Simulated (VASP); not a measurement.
Write the native input for VASP 6.6.1 that does the following.

```
Task                   : relaxation of cell and atoms
Functional             : PBE
Potentials or basis    : VASP PAW PBE potentials, release 64 (Sn_d)
Cutoff                 : 600 eV
k mesh                 : 16 × 16 × 16
Occupations            : gaussian, width 0.1 eV
Spin                   : no spin polarisation
Dipole correction      : no
Further INCAR settings : ALGO = Fast; EDIFF = 1e-06; IBRION = 2; EDIFFG = -0.01; NSW = 80; ISIF = 3
```

The structure of Sn lies in POSCAR:

```
Sn
1.0
    0.0000000000      2.4131912495      2.4131912495
    2.4131912495      0.0000000000      2.4131912495
    2.4131912495      2.4131912495      0.0000000000
Sn
1
Direct
    0.0000000000      0.0000000000      0.0000000000
```

This isn't the form of Sn at room conditions, which is tetragonal (white tin).

These files were run (other wordings do the same):

INCAR

```
PREC = Accurate
ENCUT = 600
EDIFF = 1E-6
ISMEAR = 0
SIGMA = 0.1
LREAL = F
LASPH = T
NELM = 80
ALGO = Fast
ISIF = 3
LWAVE = F
LCHARG = F
GGA = PE
IBRION = 2
NSW = 80
EDIFFG = -0.01
```

KPOINTS

```
Automatic mesh
0
Gamma
  16 16 16
```

Potentials or basis: VASP PAW PBE potentials, release 64 (Sn_d).

Command:

```bash
$ cat potpaw_PBE.64/Sn_d/POTCAR > POTCAR
$ mpirun -np 1 vasp_std > vasp.out
```

Results of the run:

The relaxed volume is 28.01 Å³/atom, the relaxed cell is a = 3.409 Å, b = 3.409 Å, c = 3.409 Å, α = 60.00°, β = 60.00°, γ = 60.00° and the space group after relaxing (to 0.1 Å) is Fm-3m (No. 225). The energy gained by relaxing is 0.1 meV/atom and the ionic steps are 2. The pressure after relaxing is 0.0 GPa and the band gap on the k mesh is zero (bands 7 and 8 overlap by 9.36 eV).

Caveat: spin-orbit coupling is left out, which moves the levels of the heavy elements.

Wall time 37 s on 1 thread of AMD EPYC 9R45 96-Core Processor (Zen 5) (shared host), peak memory 0.17 GiB.
